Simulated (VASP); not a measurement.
Here is a VASP 6.6.1 calculation.

File INCAR:

```
  PREC = Accurate
  ENCUT = 400
  EDIFF = 1E-6
  ISMEAR = 0
  SIGMA = 0.04
  LREAL = False
  LASPH = True
  NELM = 120
  ALGO = Normal
  ISIF = 2
  LWAVE = False
  LCHARG = False
  LDIPOL = True
  IDIPOL = 3
  DIPOL = 0.5 0.5 0.512
  GGA = PS
  NBANDS = 33
  GGA_COMPAT = False
  NELMDL = -8
```

Contents of KPOINTS:

```
regular mesh
0
Gamma
  12 12 1
```

File POSCAR:

```
Te2MoPtS2
1.0
    3.5134212955      0.0000000000      0.0000000000
   -1.7567106478      3.0427120961      0.0000000000
    0.0000000000      0.0000000000     24.6800000000
Te Mo S Pt
2 1 2 1
Direct
    0.6666666667      0.3333333333      0.3127796239
    0.6666666667      0.3333333333      0.4583445362
    0.3333333333      0.6666666667      0.3854703339
    0.3333333333      0.6666666667      0.5880351937
    0.0000000000      0.0000000000      0.6879055365
    0.6666666667      0.3333333333      0.6379672069
```

Potentials or basis: VASP PAW PBE potentials, release 64 (Te, Mo_sv, S, Pt).

Run with:

```bash
$ cat potpaw_PBE.64/Te/POTCAR potpaw_PBE.64/Mo_sv/POTCAR potpaw_PBE.64/S/POTCAR potpaw_PBE.64/Pt/POTCAR > POTCAR
$ mpirun -np 1 vasp_std > vasp.out
```

Predict the band gap on the k mesh.

0.72 eV (least direct gap 0.98 eV).

What does it give for the largest force?

0.032 eV/Å.

Forces in eV/Å, atoms in the order of the input:
```
Te   0.000  0.000 -0.032
Te   0.000  0.000  0.029
Mo   0.000  0.000  0.000
S    0.000  0.000  0.023
S    0.000  0.000 -0.022
Pt   0.000  0.000  0.001
```

Caveat: the PAW data sets were made with another functional, which shifts forces and pressure a little; spin-orbit coupling is left out, which moves the levels of the heavy elements.

Timing: the PBEsol single point behind this (6 atoms in its input) needed 2.9 min of wall time on one MPI rank of Intel Xeon (Emerald Rapids). The host was shared, so the time is rough.
